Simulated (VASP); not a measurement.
Runs of VASP 6.6.1 on C. The structure is that of space group Fd-3m (No. 227), or close to it. The cells are those of the table. 

| task | potentials or basis | cell | cutoff (eV) | gap on the mesh (eV) | pressure (GPa) |
| --- | --- | --- | --- | --- | --- |
| electric field gradients | VASP PAW LDA potentials, release 64 (C) | a = 2.547, b = 2.547, c = 2.522 Å, angles 60.3, 60.3, 59.3°, 2 atoms | 520 | 3.80 | -19.7 |
| single point | VASP PAW LDA potentials, release 64 (C) | a = 2.535, b = 2.535, c = 2.522 Å, angles 60.2, 60.2, 59.7°, 2 atoms | 600 | 3.95 | (a) |
| electric field gradients | VASP PAW LDA potentials, release 64 (C) | a = 2.539 Å, angles 60.0°, 2 atoms | 520 | 4.05 | -19.7 |
| electric field gradients | VASP PAW LDA potentials, release 64 (C_h) | a = 2.497, b = 2.497, c = 2.472 Å, angles 60.3, 60.3, 59.3°, 2 atoms | 1000 | 3.93 | 6.2 |
| electric field gradients | VASP PAW LDA potentials, release 64 (C) | a = 2.488 Å, angles 60.0°, 2 atoms | 520 | (b) | 7.0 |

Alike in all rows: level LDA; no spin polarisation; k mesh 16 × 16 × 16; smearing fermi-dirac 0.03 eV.

Q: Estimate the missing entries.

A: (a) -16.5; (b) 4.20.

Caveats: the stress differs along the axes, from -32 to -14 GPa (at least some runs); the stress differs along the axes, from -23 to -13 GPa (at least some runs); the cell stands under tension (at least some runs); the stress differs along the axes, from -7 to 13 GPa (at least some runs); the cell stands under pressure (at least some runs).

A k mesh can miss the band edges.

Run times: 5 timed runs behind this (inputs of 2 atoms) took 10 s to 2.9 min of wall time each (median 32 s), on one MPI rank of various AMD EPYC and Intel Xeon processors. Among them: LDA single point, 32 s. Launch command: `mpirun -np 1 vasp_std > vasp.out`. The hosts were shared, so the times are rough.
